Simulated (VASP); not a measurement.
# Mo in VASP: notebook

Mo is run at these levels: PBE+D3(BJ); tasks: relaxation of the atoms, single point.

Everything below comes from runs of VASP 6.6.1. Logs are shortened: lines on timing, memory, paths and dates and some standing lists are left out, and cuts for length are marked.

### 1 The cell of the first run

The cell holds a slab with vacuum, 6 atoms: a = 4.427 Å, b = 4.427 Å, c = 18.518 Å, α = 90.00°, β = 90.00°, γ = 120.00°.

### 2 Relaxation of the atoms, PBE+D3(BJ)

INCAR reads:

```
PREC = Accurate
ENCUT = 520
EDIFF = 1E-6
ISMEAR = 0
SIGMA = 0.1
LREAL = F
LASPH = T
NELM = 60
ALGO = Normal
ISIF = 2
LWAVE = F
LCHARG = F
LDIPOL = T
IDIPOL = 3
DIPOL = 0.5 0.5 0.500
GGA = PE
IVDW = 12
IBRION = 2
NSW = 70
EDIFFG = -0.03
KPAR = 2
```

KPOINTS reads:

```
regular mesh
0
Gamma
  9 9 1
```

POSCAR reads:

```
Mo
1.0
    4.4268425262      0.0000000000      0.0000000000
   -2.2134212631      3.8337580862      0.0000000000
    0.0000000000      0.0000000000     18.5181272336
Mo
6
Selective dynamics
Direct
    0.6666666667      0.3333333333      0.3780079871  F F F
    0.3333333333      0.6666666667      0.4268047922  F F F
    0.0000000000      0.0000000000      0.4756015974  F F F
    0.6666666667      0.3333333333      0.5243984026  T T T
    0.3333333333      0.6666666667      0.5731952078  T T T
    0.0000000000      0.0000000000      0.6219920129  T T T
```

Potentials or basis: VASP PAW PBE potentials, release 64 (Mo_sv).

Started as:

```sh
$ cat potpaw_PBE.64/Mo_sv/POTCAR > POTCAR
$ mpirun -np 2 vasp_std > vasp.out
```

OUTCAR:

```text
PREC = Accurate
   ENCUT = 520
   EDIFF = 1E-6
   ISMEAR = 0
   LREAL = F
   LASPH = T
   NELM = 60
   ISIF = 2
   GGA = PE
   IVDW = 12
   IBRION = 2
   NSW = 70
   EDIFFG = -0.03
 IVDW          = 12

 ion  position               nearest neighbor table
   1  0.667  0.333  0.378-   2 2.71   2 2.71   4 2.71   2 2.71   3 3.13   3 3.13   3 3.13
   2  0.333  0.667  0.427-   1 2.71   1 2.71   3 2.71   1 2.71   3 2.71   3 2.71   5 2.71   4 3.13
                             4 3.13   4 3.13
   3  0.000  0.000  0.476-   6 2.71   4 2.71   2 2.71   2 2.71   4 2.71   4 2.71   2 2.71   1 3.13
                             1 3.13   1 3.13   5 3.13   5 3.13   5 3.13
   4  0.667  0.333  0.524-   1 2.71   5 2.71   5 2.71   3 2.71   3 2.71   3 2.71   5 2.71   6 3.13
                             6 3.13   6 3.13   2 3.13   2 3.13   2 3.13
   5  0.333  0.667  0.573-   6 2.71   6 2.71   6 2.71   4 2.71   4 2.71   4 2.71   2 2.71   3 3.13
                             3 3.13   3 3.13
   6  0.000  0.000  0.622-   5 2.71   5 2.71   5 2.71   3 2.71   4 3.13   4 3.13   4 3.13

  LATTYP: Found a hexagonal cell.
 ALAT       =     4.4268425262
 C/A-ratio  =     4.1831456900

  Lattice vectors:

 A1 = (   4.4268425262,   0.0000000000,   0.0000000000)
 A2 = (  -2.2134212631,   3.8337580862,   0.0000000000)
 A3 = (   0.0000000000,   0.0000000000,  18.5181272336)

Analysis of symmetry for initial positions (statically):
=====================================================================
 Subroutine PRICEL returns:
 Original cell was already a primitive cell.

 Routine SETGRP: Setting up the symmetry group for a
 hexagonal supercell.

 Subroutine GETGRP returns: Found 12 space group operations
 (whereof  6 operations were pure point group operations)
 out of a pool of 24 trial point group operations.

The static configuration has the point symmetry C_3v.
 The point group associated with its full space group is D_3d.

Analysis of symmetry for dynamics (positions and initial velocities):
=====================================================================
 Subroutine PRICEL returns:
 Original cell was already a primitive cell.

 Routine SETGRP: Setting up the symmetry group for a
 hexagonal supercell.

 Subroutine GETGRP returns: Found 12 space group operations
 (whereof  6 operations were pure point group operations)
 out of a pool of 24 trial point group operations.

The dynamic configuration has the point symmetry C_3v.
 The point group associated with its full space group is D_3d.

Analysis of constrained symmetry for selective dynamics:
=====================================================================
 Subroutine PRICEL returns:
 Original cell was already a primitive cell.

 Routine SETGRP: Setting up the symmetry group for a
 hexagonal supercell.

 Subroutine GETGRP returns: Found  6 space group operations
 (whereof  6 operations were pure point group operations)
 out of a pool of 24 trial point group operations.

The constrained configuration has the point symmetry C_3v.

 Subroutine INISYM returns: Found  6 space group operations
 (whereof  6 operations are pure point group operations),
 and found     1 'primitive' translations

----------------------------------------------------------------------------------------

                                     Primitive cell

  volume of cell :     314.2793

  direct lattice vectors                    reciprocal lattice vectors
     4.426842526  0.000000000  0.000000000     0.225894640  0.130420331  0.000000000
    -2.213421263  3.833758086  0.000000000     0.000000000  0.260840663  0.000000000
     0.000000000  0.000000000 18.518127234     0.000000000  0.000000000  0.054001141

  length of vectors
     4.426842526  4.426842526 18.518127234     0.260840663  0.260840663  0.054001141

  position of ions in fractional coordinates (direct lattice)
     0.666666667  0.333333333  0.378007987
     0.333333333  0.666666667  0.426804792
     0.000000000  0.000000000  0.475601597
     0.666666667  0.333333333  0.524398403
     0.333333333  0.666666667  0.573195208
[... 58 lines left out ...]
   NGXF,Y,Z  is equivalent  to a cutoff of  27.04, 27.04, 25.14 a.u.
 SYSTEM =  unknown system
   PREC   = accura    normal or accurate (medium, high low for compatibility)
   ISTART =      0    job   : 0-new  1-cont  2-samecut
   ICHARG =      2    charge: 1-file 2-atom 10-const
   ISPIN  =      1    spin polarized calculation?
   LNONCOLLINEAR =      F non collinear calculations
   LSORBIT =      F    spin-orbit coupling
   LASPH  =      T    aspherical Exc in radial PAW
   ENCUT  =  520.0 eV  38.22 Ry    6.18 a.u.   8.23  8.23 34.43*2*pi/ulx,y,z
   NELM   =     60;   NELMIN=  2; NELMDL= -5     # of ELM steps
   EDIFF  = 0.1E-05   stopping-criterion for ELM
   LREAL  =      F    real-space projection
   EDIFFG = -.3E-01   stopping-criterion for IOM
   NSW    =     70    number of steps for IOM
   IBRION =      2    ionic relax: 0-MD 1-quasi-New 2-CG
   NFREE  =      1    steps in history (QN), initial steepest desc. (CG)
   ISIF   =      2    stress and relaxation
   ISYM   =      2    0-nonsym 1-usesym 2-fastsym
   POTIM  = 0.5000    time-step for ionic-motion
   TEBEG  =    0.0;   TEEND  =   0.0 temperature during run
   PSTRESS=    0.0 pullay stress
   NELECT =      84.0000    total number of electrons
   NUPDOWN=      -1.0000    fix difference up-down
   EMIN   =  10.00;   EMAX   =-10.00  energy-range for DOS
   EFERMI =   0.00;   METHOD = LEGACY
   ISMEAR =     0;   SIGMA  =   0.10  broadening in eV -4-tet -1-fermi 0-gaus
   EFERMI_NEDOS =   21; number of points for ismear=-14 and -15
   IALGO  =     38    algorithm
   IMIX   =      4    mixing-type and parameters
     AMIX     =   0.40;   BMIX     =  1.00
     AMIX_MAG =   1.60;   BMIX_MAG =  1.00
  volume/ion in A,a.u.               =      52.38       353.48
  Fermi-wavevector in a.u.,A,eV,Ry     =   1.054539  1.992790 15.130393  1.112053
  Thomas-Fermi vector in A             =   2.189703
   LORBIT       =      0    0 simple, 1 ext, 2 COOP (PROOUT), +10 PAW based schemes
   GGA     = PE    functional components
   LHFCALC =     F    Hartree Fock is set to
   AEXX    =    0.0000 exact exchange contribution
   IVDW    =    12    specifies the selected vdW correction
   LEPSILON=     F    determine dielectric tensor
   LRPA    =     F    only Hartree local field effects (RPA)
 conjugate gradient relaxation of ions
 non-spin polarized calculation
 Gauss-broadening in eV      SIGMA  =   0.10
  energy-cutoff  :      520.00
  volume of cell :      314.28
 maximum number of plane-waves:      8492
 NGX is ok and might be reduce to    36

--------------------------------------- Ionic step        1  -------------------------------------------

 number of electron      84.0000011 magnetization

 Free energy of the ion-electron system (eV)
  ---------------------------------------------------
  ext. energy  EPLUGINS =         0.00000000
  ---------------------------------------------------
  free energy    TOTEN  =       -58.63750898 eV

  energy without entropy =      -58.59115361  energy(sigma->0) =      -58.61433130

------------------------ aborting loop because EDIFF is reached ----------------------------------------

 vacuum level on the upper side and lower side of the slab       (xc-potential included)        -0.217        -0.217

 Edisp (eV)   -2.79518

 E8    (eV) :    -1.3848

  FORCE on cell =-STRESS in cart. coord.  units (eV):
  Direction    XX          YY          ZZ          XY          YZ          ZX
  --------------------------------------------------------------------------------------
  -------------------------------------------------------------------------------------
  Total     -12.05395   -12.05395    -8.65854     0.00000     0.00000     0.00000
  in kB     -61.45034   -61.45034   -44.14070     0.00000     0.00000     0.00000
  external pressure =      -55.68 kB  Pullay stress =        0.00 kB
[... 21 lines left out ...]
  FREE ENERGIE OF THE ION-ELECTRON SYSTEM (eV)
  ---------------------------------------------------
  free  energy   TOTEN  =       -61.4326935354 eV

  energy  without entropy=      -61.3863381666  energy(sigma->0) =      -61.40951585

 dipolmoment           0.000000      0.000000     -0.008186 electrons x Angstroem

--------------------------------------- Ionic step        2  -------------------------------------------

 number of electron      84.0000014 magnetization

------------------------ aborting loop because EDIFF is reached ----------------------------------------
[... 77 lines left out ...]
  FREE ENERGIE OF THE ION-ELECTRON SYSTEM (eV)
  ---------------------------------------------------
  free  energy   TOTEN  =       -61.4534269378 eV

  energy  without entropy=      -61.4082735927  energy(sigma->0) =      -61.43085027

[... ionic steps 4 to 9 ...]

--------------------------------------- Ionic step       10  -------------------------------------------

 number of electron      84.0000008 magnetization

------------------------ aborting loop because EDIFF is reached ----------------------------------------
[... 83 lines left out ...]
--------------------------------------- Ionic step       12  -------------------------------------------

 number of electron      84.0000008 magnetization

 dipolmoment           0.000000      0.000000      0.016610 electrons x Angstroem

 Free energy of the ion-electron system (eV)
  ---------------------------------------------------
  ext. energy  EPLUGINS =         0.00000000
  ---------------------------------------------------
  free energy    TOTEN  =       -58.83640189 eV

  energy without entropy =      -58.79356123  energy(sigma->0) =      -58.81498156

 E-fermi :   1.1418     XC(G=0):  -5.1866

 val. band max:        1.1291444948   @ k =   0.1111  -0.0000   0.0000
 cond. band min:       1.1568970391   @ k =   0.3333   0.0000   0.0000
 fundamental gap:      0.0277525443
 Fermi energy:         1.1417660105

 k-point     1 :       0.0000    0.0000    0.0000
  band No.  band energies     occupation
      1     -60.0017      2.00000
      2     -59.7703      2.00000
      3     -59.7061      2.00000
      4     -59.6713      2.00000
      5     -59.5237      2.00000
      6     -59.4618      2.00000
[... 625 lines left out ...]
     49       2.4511      0.00000
     50       2.5017      0.00000

------------------------ aborting loop because EDIFF is reached ----------------------------------------

 vacuum level on the upper side and lower side of the slab       (xc-potential included)         0.077        -0.095

 Edisp (eV)   -2.68721

 E8    (eV) :    -1.3346

  FORCE on cell =-STRESS in cart. coord.  units (eV):
  Direction    XX          YY          ZZ          XY          YZ          ZX
  --------------------------------------------------------------------------------------
  -------------------------------------------------------------------------------------
  Total      -6.49864    -6.49864    -2.49675     0.00000     0.00000     0.00000
  in kB     -33.12967   -33.12967   -12.72827     0.00000     0.00000     0.00000
  external pressure =      -26.33 kB  Pullay stress =        0.00 kB
[... 21 lines left out ...]
  FREE ENERGIE OF THE ION-ELECTRON SYSTEM (eV)
  ---------------------------------------------------
  free  energy   TOTEN  =       -61.5236110643 eV

  energy  without entropy=      -61.4807704026  energy(sigma->0) =      -61.50219073

 reached required accuracy - stopping structural energy minimisation

 vacuum level on the upper side and lower side of the slab         5.010         4.832
```

Wall time 28 min (2 MPI ranks of Intel Xeon Platinum 8259CL at 2.50GHz (Skylake/Cascade Lake), shared host); peak memory 0.53 GiB.

Results:

| Property | Result |
| --- | --- |
| Free energy | -61.5236 eV |
| Energy gained by relaxing | 15.2 meV/atom |
| Ionic steps | 12 |
| Band gap on the k mesh | zero (bands 42 and 43 overlap by 0.14 eV) |
| Dispersion energy per atom | -0.448 eV |

The path:
| step | energy change (eV) | largest force on free atoms (eV/Å) | pressure (GPa) |
| --- | --- | --- | --- |
| 1 | 0.0000 | 1.7264 | -5.57 |
| 2 | -0.1253 | 0.9527 | -4.73 |
| 3 | -0.0207 | 0.7416 | -3.85 |
| 4 | -0.0331 | 0.7680 | -4.01 |
| 5 | -0.0464 | 0.8651 | -3.51 |
| 6 | -0.0814 | 0.2922 | -2.99 |
| 7 | -0.0856 | 0.2231 | -2.74 |
| 8 | -0.0886 | 0.1474 | -2.74 |
| 9 | -0.0904 | 0.0989 | -2.74 |
| 10 | -0.0908 | 0.0465 | -2.65 |
| 11 | -0.0908 | 0.0328 | -2.67 |
| 12 | -0.0909 | 0.0087 | -2.63 |

Final structure:
```
Mo
1.0
     4.42684    0.00000    0.00000
    -2.21342    3.83376    0.00000
     0.00000    0.00000   18.51813
Mo
6
Direct
  0.66667 0.33333 0.37801
  0.33333 0.66667 0.42680
  0.00000 0.00000 0.47560
  0.66667 0.33333 0.52223
  0.33333 0.66667 0.56596
  0.00000 0.00000 0.60891
```

Levels at points of the mesh, in eV from the Fermi level:
```csv
k point,band 39,band 40,band 41,band 42,band 43,band 44,band 45,band 46
"(0.00, 0.00, 0.00)",-1.27,-1.23,-1.23,-0.92,-0.10,1.26,1.26,1.32
```

### 3 Single point, PBE+D3(BJ)

This run uses another cell than the first one.

INCAR reads:

```
SYSTEM = Mo
  PREC = Accurate
  ENCUT = 400
  EDIFF = 1E-6
  ISMEAR = 0
  SIGMA = 0.1
  LREAL = .False.
  LASPH = .True.
  NELM = 120
  ALGO = Normal
  ISIF = 2
  LWAVE = .False.
  LCHARG = .False.
  LDIPOL = .True.
  IDIPOL = 3
  DIPOL = 0.5 0.5 0.286
  GGA = PE
  IVDW = 12
  NBANDS = 51
  GGA_COMPAT = .False.
  NELMDL = -8
```

KPOINTS reads:

```
regular mesh
0
Gamma
  6 6 1
  0 0 0
```

POSCAR reads:

```
Mo
1.0
    4.4268425262      0.0000000000      0.0000000000
   -2.2134212631      3.8337580862      0.0000000000
    0.0000000000      0.0000000000     21.6689391331
Mo
6
Direct
    0.6666666667      0.3333333333      0.1845960236
    0.3333333333      0.6666666667      0.2262974396
    0.0000000000      0.0000000000      0.2679988557
    0.6666666667      0.3333333333      0.3077476805
    0.3333333333      0.6666666667      0.3449667290
    0.0000000000      0.0000000000      0.3816033209
```

Potentials or basis: VASP PAW PBE potentials, release 64 (Mo_sv).

Started as:

```sh
$ cat potpaw_PBE.64/Mo_sv/POTCAR > POTCAR
$ mpirun -np 1 vasp_std > vasp.out
```

OUTCAR:

```text
SYSTEM = Mo
   PREC = Accurate
   ENCUT = 400
   EDIFF = 1E-6
   ISMEAR = 0
   LREAL = .False.
   LASPH = .True.
   NELM = 120
   ISIF = 2
   GGA = PE
   IVDW = 12
   NELMDL = -8
 IVDW          = 12

 ion  position               nearest neighbor table
   1  0.667  0.333  0.185-   4 2.67   2 2.71   2 2.71   2 2.71   3 3.13   3 3.13   3 3.13
   2  0.333  0.667  0.226-   5 2.57   1 2.71   1 2.71   3 2.71   1 2.71   3 2.71   3 2.71   4 3.11
                             4 3.11   4 3.11
   3  0.000  0.000  0.268-   6 2.46   4 2.70   4 2.70   4 2.70   2 2.71   2 2.71   2 2.71   5 3.05
[... 582 lines left out ...]
  -------------------------------------------------------------------------------------
  Total      -7.00994    -7.00994    -2.21496     0.00000     0.00000    -0.00000
  in kB     -30.53995   -30.53995    -9.64982     0.00000     0.00000    -0.00000
  external pressure =      -23.58 kB  Pullay stress =        0.00 kB

 VOLUME and BASIS-vectors are now :
 -----------------------------------------------------------------------------
  energy-cutoff  :      400.00
  volume of cell :      367.75
      direct lattice vectors                 reciprocal lattice vectors
     4.426842526  0.000000000  0.000000000     0.225894640  0.130420331  0.000000000
    -2.213421263  3.833758086  0.000000000     0.000000000  0.260840663  0.000000000
     0.000000000  0.000000000 21.668939133     0.000000000  0.000000000  0.046149006

 POSITION                                       TOTAL-FORCE (eV/Angst)
 -----------------------------------------------------------------------------------
      2.21342      1.27792      4.00000         0.000000     -0.000000      1.292620
     -0.00000      2.55584      4.90363        -0.000000     -0.000000     -0.233866
      0.00000      0.00000      5.80725         0.000000     -0.000000     -1.271121
      2.21342      1.27792      6.66857         0.000000     -0.000000     -0.057447
     -0.00000      2.55584      7.47506        -0.000000      0.000000      0.076158
      0.00000      0.00000      8.26894         0.000000     -0.000000      0.193655
 -----------------------------------------------------------------------------------
    total drift:                               -0.000000     -0.000000     -0.001823

  FREE ENERGIE OF THE ION-ELECTRON SYSTEM (eV)
  ---------------------------------------------------
  free  energy   TOTEN  =       -61.5066705031 eV

  energy  without entropy=      -61.4587001457  energy(sigma->0) =      -61.48268532

 vacuum level on the upper side and lower side of the slab         4.110         3.930
```

It took 3.5 min on 1 thread of Intel Xeon 8481C, shared host; peak memory 0.38 GiB.

Results:

```yaml
Free_energy: -61.5067 eV
Largest_force: 1.293 eV/Å
Band_gap_on_the_k_mesh: zero (bands 42 and 43 overlap by 0.10 eV)
Dispersion_energy_per_atom: -0.448 eV
```

Forces on the atoms (eV/Å):
```
Mo   0.000  0.000  1.293
Mo   0.000  0.000 -0.234
Mo   0.000  0.000 -1.271
Mo   0.000  0.000 -0.057
Mo   0.000  0.000  0.076
Mo   0.000  0.000  0.194
```

The gap in the log of VASP goes by the Fermi energy; the results here count the filled bands.